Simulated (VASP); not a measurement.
# In2TeBr4 (P6/mmm) in VASP: single point with PBE

Aim: the single point of In2TeBr4 with PBE.

Everything below comes from runs of VASP 6.6.1. Logs are shortened: lines on timing, memory, paths and dates and some standing lists are left out, and cuts for length are marked.

**1. The cell of the first run**

The structure is hexagonal, space group P6/mmm (No. 191). The conventional cell has a = 5.318 Å, b = 5.318 Å, c = 11.708 Å, α = 90.00°, β = 90.00°, γ = 120.00°. In (site symmetry 6mm) has 1 Te at 2.85 Å and 6 Br at 3.12 Å within 3.8 Å. Te (site symmetry 6/mmm) has 2 In at 2.85 Å within 3.8 Å. Within 4.0 Å of Br (site symmetry 3m) lie 3 Br at 3.07 Å and 3 In at 3.12 Å.

The cell was generated, and may not be a known phase.

**2. Single point, PBE**

File INCAR:

```
SYSTEM = In2TeBr4
PREC     = Accurate       ! precision mode
ENCUT    = 500            ! plane-wave cutoff, eV
EDIFF    = 1E-6           ! SCF threshold, eV
ISMEAR   = 0              ! smearing method
SIGMA    = 0.15           ! smearing width, eV
LREAL    = .FALSE.        ! projectors in reciprocal space
LASPH    = .TRUE.         ! aspherical terms in the spheres
NELM     = 120            ! most SCF steps
ALGO     = Normal         ! electronic algorithm
ISIF     = 2              ! what is computed and relaxed
LWAVE    = .FALSE.        ! write WAVECAR
LCHARG   = .FALSE.        ! write CHGCAR
GGA      = PE             ! functional
NBANDS   = 39             ! bands
GGA_COMPAT= .FALSE.
```

File KPOINTS:

```
Automatic mesh
0
G
  3 3 2
  0 0 0
```

File POSCAR:

```
In2TeBr4
1.0
    5.3180617652     -0.0000000027      0.0000000000
   -2.6590308803      4.6055765888      0.0000000000
    0.0000000000      0.0000000000     11.7076837471
In Te Br
2 1 4
Direct
    0.0000000000      0.0000000000      0.7432990144
    0.0000000000      0.0000000000      0.2567009856
    0.0000000000      0.0000000000      0.5000000000
    0.3333333333      0.6666666667      0.2078498111
    0.3333333333      0.6666666667      0.7921501889
    0.6666666667      0.3333333333      0.7921501889
    0.6666666667      0.3333333333      0.2078498111
```

Potentials or basis: VASP PAW PBE potentials, release 64 (In_d, Te, Br).

The run is started by

```bash
$ cat potpaw_PBE.64/In_d/POTCAR potpaw_PBE.64/Te/POTCAR potpaw_PBE.64/Br/POTCAR > POTCAR
$ mpirun -np 1 vasp_std > vasp.out
```

OUTCAR:

```text
SYSTEM = In2TeBr4
   PREC = Accurate
   ENCUT = 500
   EDIFF = 1E-6
   ISMEAR = 0
   LREAL = .FALSE.
   LASPH = .TRUE.
   NELM = 120
   ISIF = 2
   GGA = PE

 ion  position               nearest neighbor table
   1  0.000  0.000  0.743-   3 2.85   5 3.12   6 3.12   5 3.12   6 3.12   6 3.12   5 3.12
   2  0.000  0.000  0.257-   3 2.85   4 3.12   7 3.12   4 3.12   7 3.12   7 3.12   4 3.12
   3  0.000  0.000  0.500-   1 2.85   2 2.85
   4  0.333  0.667  0.208-   2 3.12   2 3.12   2 3.12
   5  0.333  0.667  0.792-   1 3.12   1 3.12   1 3.12
   6  0.667  0.333  0.792-   1 3.12   1 3.12   1 3.12
   7  0.667  0.333  0.208-   2 3.12   2 3.12   2 3.12

  LATTYP: Found a hexagonal cell.
 ALAT       =     5.3180617652
 C/A-ratio  =     2.2014945038

  Lattice vectors:

 A1 = (   5.3180617652,  -0.0000000027,   0.0000000000)
 A2 = (  -2.6590308803,   4.6055765888,   0.0000000000)
 A3 = (   0.0000000000,   0.0000000000,  11.7076837471)

Analysis of symmetry for initial positions (statically):
=====================================================================
 Subroutine PRICEL returns:
 Original cell was already a primitive cell.

 Routine SETGRP: Setting up the symmetry group for a
 hexagonal supercell.

 Subroutine GETGRP returns: Found 24 space group operations
 (whereof 24 operations were pure point group operations)
 out of a pool of 24 trial point group operations.

The static configuration has the point symmetry D_6h.

Analysis of symmetry for dynamics (positions and initial velocities):
=====================================================================
 Subroutine PRICEL returns:
 Original cell was already a primitive cell.

 Routine SETGRP: Setting up the symmetry group for a
 hexagonal supercell.

 Subroutine GETGRP returns: Found 24 space group operations
 (whereof 24 operations were pure point group operations)
 out of a pool of 24 trial point group operations.

The dynamic configuration has the point symmetry D_6h.

 Subroutine INISYM returns: Found 24 space group operations
 (whereof 24 operations are pure point group operations),
 and found     1 'primitive' translations

----------------------------------------------------------------------------------------

                                     Primitive cell

  volume of cell :     286.7533

  direct lattice vectors                    reciprocal lattice vectors
     5.318061765 -0.000000003  0.000000000     0.188038433  0.108564040  0.000000000
    -2.659030880  4.605576589  0.000000000     0.000000000  0.217128080  0.000000000
     0.000000000  0.000000000 11.707683747     0.000000000  0.000000000  0.085413991

  length of vectors
     5.318061765  5.318061765 11.707683747     0.217128080  0.217128080  0.085413991

  position of ions in fractional coordinates (direct lattice)
     0.000000000  0.000000000  0.743299014
     0.000000000  0.000000000  0.256700986
     0.000000000  0.000000000  0.500000000
     0.333333333  0.666666667  0.207849811
     0.333333333  0.666666667  0.792150189
     0.666666667  0.333333333  0.792150189
     0.666666667  0.333333333  0.207849811

  ion indices of the primitive-cell ions
   primitive index   ion index
                 1           1
                 2           2
                 3           3
                 4           4
                 5           5
                 6           6
                 7           7

----------------------------------------------------------------------------------------

 KPOINTS: Automatic mesh

Automatic generation of k-mesh.
 Grid dimensions read from file:
 generate k-points for:    3    3    2

 Generating k-lattice:

  Cartesian coordinates                     Fractional coordinates (reciprocal lattice)
     0.062679478  0.036188013  0.000000000     0.333333333 -0.000000000  0.000000000
     0.000000000  0.072376027  0.000000000     0.000000000  0.333333333  0.000000000
     0.000000000  0.000000000  0.042706996     0.000000000  0.000000000  0.500000000

  Length of vectors
     0.072376027  0.072376027  0.042706996

  Shift w.r.t. Gamma in fractional coordinates (k-lattice)
     0.000000000  0.000000000  0.000000000

 Subroutine IBZKPT returns following result:
 ===========================================

 Found      6 irreducible k-points:

 Following reciprocal coordinates:
            Coordinates               Weight
  0.000000  0.000000  0.000000      1.000000
  0.333333 -0.000000  0.000000      6.000000
  0.333333  0.333333  0.000000      2.000000
  0.000000  0.000000  0.500000      1.000000
  0.333333 -0.000000  0.500000      6.000000
  0.333333  0.333333  0.500000      2.000000
   k-points           NKPTS =      6   k-points in BZ     NKDIM =      6   number of bands    NBANDS=     39
   number of dos      NEDOS =    301   number of ions     NIONS =      7
   total plane-waves  NPLWV = 144000
   dimension x,y,z NGX =    40 NGY =   40 NGZ =   90
   dimension x,y,z NGXF=    80 NGYF=   80 NGZF=  180
   ions per type =               2   1   4
   NGX,Y,Z   is equivalent  to a cutoff of  12.50, 12.50, 12.78 a.u.
   NGXF,Y,Z  is equivalent  to a cutoff of  25.01, 25.01, 25.56 a.u.
 SYSTEM =  In2TeBr4
   PREC   = accura    normal or accurate (medium, high low for compatibility)
   ISTART =      0    job   : 0-new  1-cont  2-samecut
   ICHARG =      2    charge: 1-file 2-atom 10-const
   ISPIN  =      1    spin polarized calculation?
   LNONCOLLINEAR =      F non collinear calculations
   LSORBIT =      F    spin-orbit coupling
   LASPH  =      T    aspherical Exc in radial PAW
   ENCUT  =  500.0 eV  36.75 Ry    6.06 a.u.   9.70  9.70 21.35*2*pi/ulx,y,z
   NELM   =    120;   NELMIN=  2; NELMDL= -5     # of ELM steps
   EDIFF  = 0.1E-05   stopping-criterion for ELM
   LREAL  =      F    real-space projection
   EDIFFG = 0.1E-04   stopping-criterion for IOM
   NSW    =      0    number of steps for IOM
   IBRION =     -1    ionic relax: 0-MD 1-quasi-New 2-CG
   NFREE  =      0    steps in history (QN), initial steepest desc. (CG)
   ISIF   =      2    stress and relaxation
   ISYM   =      2    0-nonsym 1-usesym 2-fastsym
   POTIM  = 0.5000    time-step for ionic-motion
   TEBEG  =    0.0;   TEEND  =   0.0 temperature during run
   PSTRESS=    0.0 pullay stress
   NELECT =      60.0000    total number of electrons
   NUPDOWN=      -1.0000    fix difference up-down
   EMIN   =  10.00;   EMAX   =-10.00  energy-range for DOS
   EFERMI =   0.00;   METHOD = LEGACY
   ISMEAR =     0;   SIGMA  =   0.15  broadening in eV -4-tet -1-fermi 0-gaus
   EFERMI_NEDOS =   21; number of points for ismear=-14 and -15
   IALGO  =     38    algorithm
   IMIX   =      4    mixing-type and parameters
     AMIX     =   0.40;   BMIX     =  1.00
     AMIX_MAG =   1.60;   BMIX_MAG =  1.00
  volume/ion in A,a.u.               =      40.96       276.44
  Fermi-wavevector in a.u.,A,eV,Ry     =   0.971902  1.836628 12.851974  0.944593
  Thomas-Fermi vector in A             =   2.102157
   LORBIT       =      0    0 simple, 1 ext, 2 COOP (PROOUT), +10 PAW based schemes
   GGA     = PE    functional components
   LHFCALC =     F    Hartree Fock is set to
   AEXX    =    0.0000 exact exchange contribution
   IVDW    =     0    specifies the selected vdW correction
   LEPSILON=     F    determine dielectric tensor
   LRPA    =     F    only Hartree local field effects (RPA)
 non-spin polarized calculation
 Gauss-broadening in eV      SIGMA  =   0.15
  energy-cutoff  :      500.00
  volume of cell :      286.75
 maximum number of plane-waves:      7290
 NGX is ok and might be reduce to    40

 number of electron      59.9999980 magnetization

 Free energy of the ion-electron system (eV)
  ---------------------------------------------------
  ext. energy  EPLUGINS =         0.00000000
  ---------------------------------------------------
  free energy    TOTEN  =       -15.43105850 eV

  energy without entropy =      -15.30605239  energy(sigma->0) =      -15.36855545

 E-fermi :   0.7068     XC(G=0):  -7.2803

 val. band max:        0.6875403233   @ k =   0.3333   0.3333   0.0000
 cond. band min:       0.7828545691   @ k =   0.0000   0.0000   0.0000
 fundamental gap:      0.0953142458
 Fermi energy:         0.7068335587

 k-point     1 :       0.0000    0.0000    0.0000
  band No.  band energies     occupation
      1     -14.4607      2.00000
      2     -14.4541      2.00000
      3     -13.6462      2.00000
      4     -13.6363      2.00000
      5     -13.6363      2.00000
      6     -13.6346      2.00000
[... 31 lines left out ...]
     38       6.3069      0.00000
     39       7.0175      0.00000

 k-point     2 :       0.3333   -0.0000    0.0000
  band No.  band energies     occupation
      1     -14.1606      2.00000
      2     -14.1540      2.00000
      3     -13.7552      2.00000
      4     -13.7537      2.00000
      5     -13.7012      2.00000
      6     -13.6813      2.00000
[... 31 lines left out ...]
     38       6.5042      0.00000
     39       6.9748      0.00000

 k-point     3 :       0.3333    0.3333    0.0000
  band No.  band energies     occupation
      1     -13.8978      2.00000
      2     -13.8978      2.00000
      3     -13.8942      2.00000
      4     -13.8942      2.00000
      5     -13.7387      2.00000
      6     -13.7158      2.00000
[... 31 lines left out ...]
     38       6.4461      0.00000
     39       7.5109      0.00000

 k-point     4 :       0.0000    0.0000    0.5000
  band No.  band energies     occupation
      1     -14.4606      2.00000
      2     -14.4542      2.00000
      3     -13.6446      2.00000
      4     -13.6363      2.00000
      5     -13.6363      2.00000
      6     -13.6347      2.00000
[... 31 lines left out ...]
     38       6.3131      0.00000
     39       6.3131      0.00000

 k-point     5 :       0.3333   -0.0000    0.5000
  band No.  band energies     occupation
      1     -14.1600      2.00000
      2     -14.1547      2.00000
      3     -13.7551      2.00000
      4     -13.7539      2.00000
      5     -13.7005      2.00000
      6     -13.6819      2.00000
[... 31 lines left out ...]
     38       5.9040      0.00000
     39       6.8388      0.00000

 k-point     6 :       0.3333    0.3333    0.5000
  band No.  band energies     occupation
      1     -13.8977      2.00000
      2     -13.8977      2.00000
      3     -13.8943      2.00000
      4     -13.8943      2.00000
      5     -13.7386      2.00000
      6     -13.7160      2.00000
[... 31 lines left out ...]
     38       6.2524      0.00000
     39       7.8360      0.00000

------------------------ aborting loop because EDIFF is reached ----------------------------------------

  FORCE on cell =-STRESS in cart. coord.  units (eV):
  Direction    XX          YY          ZZ          XY          YZ          ZX
  --------------------------------------------------------------------------------------
  -------------------------------------------------------------------------------------
  Total       -0.0803215     -0.0803215      0.1171835      0.0000000     -0.0000000      0.0000000
  in kB       -0.4487804     -0.4487804      0.6547398      0.0000000     -0.0000000      0.0000000
  external PRESSURE =      -0.0809404 kB  Pullay stress =       0.0000000 kB

 VOLUME and BASIS-vectors are now :
 -----------------------------------------------------------------------------
  energy-cutoff  :      500.00
  volume of cell :      286.75
      direct lattice vectors                 reciprocal lattice vectors
     5.318061765 -0.000000003  0.000000000     0.188038433  0.108564040  0.000000000
    -2.659030880  4.605576589  0.000000000     0.000000000  0.217128080  0.000000000
     0.000000000  0.000000000 11.707683747     0.000000000  0.000000000  0.085413991

 POSITION                                       TOTAL-FORCE (eV/Angst)
 -----------------------------------------------------------------------------------
      0.00000      0.00000      8.70231         0.000000     -0.000000     -0.005708
      0.00000      0.00000      3.00537         0.000000      0.000000      0.005708
      0.00000      0.00000      5.85384        -0.000000      0.000000      0.000000
      0.00000      3.07038      2.43344        -0.000000      0.000000     -0.002282
      0.00000      3.07038      9.27424        -0.000000     -0.000000      0.002282
      2.65903      1.53519      9.27424         0.000000      0.000000      0.002282
      2.65903      1.53519      2.43344         0.000000     -0.000000     -0.002282
 -----------------------------------------------------------------------------------
    total drift:                                0.000000     -0.000000     -0.000000

  FREE ENERGIE OF THE ION-ELECTRON SYSTEM (eV)
  ---------------------------------------------------
  free  energy   TOTEN  =       -15.4310585047 eV

  energy  without entropy=      -15.3060523909  energy(sigma->0) =      -15.36855545
```

It took 81 s on 1 thread of Intel Xeon 8481C, shared host; peak memory 0.4 GiB.

Results:

```yaml
Free_energy: -15.4311 eV
Pressure: 0.0 GPa
Largest_force: 0.006 eV/Å
Band_gap_on_the_k_mesh: 0.01 eV
```

Forces in eV/Å, atoms in the order of the input:
```
In   0.000  0.000 -0.006
In   0.000  0.000  0.006
Te   0.000  0.000  0.000
Br   0.000  0.000 -0.002
Br   0.000  0.000  0.002
Br   0.000  0.000  0.002
Br   0.000  0.000 -0.002
```

Stress tensor (GPa, compression positive):
```
-0.04  0.00  0.00
 0.00 -0.04  0.00
 0.00  0.00  0.07
```

Caveat: the k points lie up to 0.45 Å⁻¹ apart; semilocal functionals underestimate gaps, and a narrow one can read as zero; spin-orbit coupling is left out, which moves the levels of the heavy elements; this functional lacks dispersion, which binds layers or chains, so the pressure and a relaxed spacing across them are unreliable.

The gap in the log of VASP goes by the Fermi energy; the results here count the filled bands.